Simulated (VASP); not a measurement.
Runs of VASP 6.6.1 on Nb. The structure is that of space group Fm-3m (No. 225), or close to it. The cells are those of the table. This isn't the form of Nb at room conditions, which is bcc.

```tsv
task	cell	gap on the mesh (eV)	pressure (GPa)
relaxation of cell and atoms	relaxed to 59 GPa from a = 2.718 Å, angles 60.0°, 1 atom	none	59.0
single point	a = 2.928 Å, angles 60.0°, 1 atom	none	-0.2
single point	a = 2.718 Å, angles 60.0°, 1 atom	none	(a)
single point	a = 2.719 Å, angles 60.0°, 1 atom	none	58.8
```

Alike in all rows: level LDA; potentials or basis VASP PAW LDA potentials, release 64 (Nb_sv); no spin polarisation; k mesh 17 × 17 × 17; cutoff (eV) 500; smearing fermi-dirac 0.1 eV.

**Question.** Estimate the missing entries.

**Answer.** (a) 58.9.

Caveats: the cell stands under pressure (at least some runs); the cell is relaxed towards a set pressure, so the run minimises the enthalpy, not the energy (at least some runs).

A k mesh can miss the band edges, and the runs leave out spin-orbit coupling on Nb.

A gap of «none» marks levels without a gap at the run's occupations.

Wall-clock times: LDA single point (3 runs), 11 to 12 s each; LDA cell relaxation, 24 s. They ran on one MPI rank of Intel Xeon 8481C. Launch command: `mpirun -np 1 vasp_std > vasp.out`. Each time covers all that its run computed. The hosts were shared, so the times are rough.
